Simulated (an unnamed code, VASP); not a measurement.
InAs: VASP beside the unnamed code

File INCAR:

```
SYSTEM = InAs
ALGO     = Normal         ! electronic algorithm
EDIFF    = 1E-7           ! SCF threshold, eV
EDIFFG   = -0.01          ! ionic threshold
ENCUT    = 600            ! plane-wave cutoff, eV
GGA      = RP             ! functional
IBRION   = 2              ! ionic algorithm
ISIF     = 3              ! what is computed and relaxed
ISMEAR   = -1             ! smearing method
IVDW     = 12             ! dispersion correction
LASPH    = .TRUE.         ! aspherical terms in the spheres
LCHARG   = .FALSE.        ! write CHGCAR
LREAL    = .FALSE.        ! projectors in reciprocal space
LWAVE    = .FALSE.        ! write WAVECAR
NELM     = 80             ! most SCF steps
NSW      = 60             ! ionic steps
PREC     = Accurate       ! precision mode
SIGMA    = 0.05           ! smearing width, eV
```

File KPOINTS:

```
k-points
0
G
  8 8 8
  0 0 0
```

Contents of POSCAR:

```
InAs
1.0
    0.0000000000      2.8773040000      2.8773040000
    2.8773040000      0.0000000000      2.8773040000
    2.8773040000      2.8773040000      0.0000000000
In As
1 1
Direct
    0.5000000000      0.5000000000      0.5000000000
    0.0000000000      0.0000000000      0.0000000000
```

File input.yaml:

```yaml
crystal:
  lattice:
    - [0.0, 2.877304, 2.877304]
    - [2.877304, 0.0, 2.877304]
    - [2.877304, 2.877304, 0.0]
  atoms:
    - { symbol: In, position: [0.5, 0.5, 0.5] }
    - { symbol: As, position: [0.0, 0.0, 0.0] }
hamiltonian:
  xc: rpbe
  pseudopotentials: { kind: paw }
  dispersion: d3bj
kpoints:
  mp_grid: { grid: [8, 8, 8] }
scf:
  occupations: { method: fermi_dirac, width: 0.05 }
output:
  forces: true
  stress: true
  eigenvalues: true
relax:
  f_tol: 0.01
  max_steps: 40
  cell: { stress_tol: 0.05 }
```

Alike in both runs: task relaxation of cell and atoms; functional RPBE; dispersion D3(BJ); k mesh 8 × 8 × 8; occupations fermi-dirac, width 0.05 eV; no spin polarisation.

|  | VASP | unnamed code |
| --- | --- | --- |
| version | VASP 6.6.1 | unnamed code |
| potentials or method | VASP PAW PBE potentials, release 64 (In_d, As) | unnamed-code PAW |
| plane-wave cutoff (eV) | 600 | 420 |
| valence electrons in the cell | 18 | 28 |

|  | VASP | unnamed code | unnamed code less VASP |
| --- | --- | --- | --- |
| gap on the k mesh at the Fermi level, each at its own relaxed structure (eV) | none | none | - |
| relaxed volume (Å³/atom) | 19.15 | 19.12 | -0.037 |
| relaxed cell length with the largest relative difference (Å) | 3.784 | 3.781 | -0.0025 |

VASP's potentials were made for PBE, not for RPBE. A gap of «none» marks a metal or a gap that the smearing closes. VASP's potentials hold 18 valence electrons a cell and the unnamed code's 28, so a difference there can come from the potentials and not from the codes.

Noted on VASP's run: the volume moved by over 15 %. Noted on the unnamed code's run: the volume moved by over 15 %; the plane-wave basis is chosen anew once the cell has moved, so the energies of steps on either side of that aren't comparable.

Run times:

|  | VASP | unnamed code |
| --- | --- | --- |
| wall time | not given | 2 s |
| run on | 1 core | 2 threads |
| processor | Intel Xeon 8259CL | AMD EPYC 9R45 (Zen 5) |
| launch command | `mpirun -np 1 vasp_std > vasp.out` | `dft run input.yaml --threads 2 --pin off --max-ram 5632MiB --backend cpu --events-out ev --progress --plain --runs-dir out` |

Each run was timed once on a shared host, so it is rough. The unnamed code's time covers its whole relaxation, of 6 steps. The unnamed code was a development build.
